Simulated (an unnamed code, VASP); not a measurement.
## Pd in VASP and in the unnamed code

The input INCAR:

```
ALGO = Normal
EDIFF = 1E-6
ENCUT = 500
GGA = PS
GGA_COMPAT = F
ISIF = 2
ISMEAR = -1
LASPH = T
LCHARG = F
LREAL = F
LWAVE = F
NBANDS = 11
NELM = 120
PREC = Accurate
SIGMA = 0.05
```

KPOINTS

```
k-points
0
Gamma
  12 12 12
```

Contents of POSCAR:

```
Pd
1.0
   -1.5093897600      1.5093897600      1.5722810000
    1.5093897600     -1.5093897600      1.5722810000
    1.5093897600      1.5093897600     -1.5722810000
Pd
1
Direct
    0.0000000000      0.0000000000      0.0000000000
```

input.yaml

```yaml
crystal:
  lattice:
    - [-1.50938976, 1.50938976, 1.572281]
    - [1.50938976, -1.50938976, 1.572281]
    - [1.50938976, 1.50938976, -1.572281]
  atoms:
    - { symbol: Pd, position: [0.0, 0.0, 0.0] }
kpoints:
  mp_grid: { grid: [12, 12, 12] }
scf:
  occupations: { method: fermi_dirac, width: 0.05 }
hamiltonian:
  xc: pbesol
  pseudopotentials: { kind: all_electron, lapw: { basis_error: 0.001 } }
output:
  forces: true
  stress: true
  eigenvalues: true
```

Change from the starting cell: strain_xy = -0.04.

Alike in both runs: task single point; functional PBEsol; k mesh 12 × 12 × 12; occupations fermi-dirac, width 0.05 eV; no spin polarisation.

|  | VASP | unnamed code |
| --- | --- | --- |
| version | VASP 6.6.1 | unnamed code |
| potentials or method | VASP PAW PBE potentials, release 64 (Pd), cutoff 500 eV | all-electron LAPW, scalar-relativistic |

|  | VASP | unnamed code | unnamed code less VASP |
| --- | --- | --- | --- |
| gap on the k mesh at the Fermi level (eV) | none | none | - |
| pressure (GPa) | 4.4 | 4.8 | +0.34 |
| traceless stress, the component that is largest in VASP (GPa) | 1.42 | 1.43 | +0.014 |

VASP's potentials were made for PBE, not for PBEsol. A gap of «none» marks a metal or a gap that the smearing closes. The unnamed code ran all-electron here, and VASP with PAW potentials.

Run times:

- unnamed code: 20 s of wall time on 1 thread of an Intel Xeon Platinum 8375C (Ice Lake), started by `dft run input.yaml --threads 1 --pin off --max-ram 3072MiB --backend cpu --events-out ev --progress --plain --runs-dir out`.

Each time is that of a single run on a host shared with other jobs, which can slow it. A run may also have computed things that aren't shown. The unnamed code was a development build. These times show the scale of the cost.
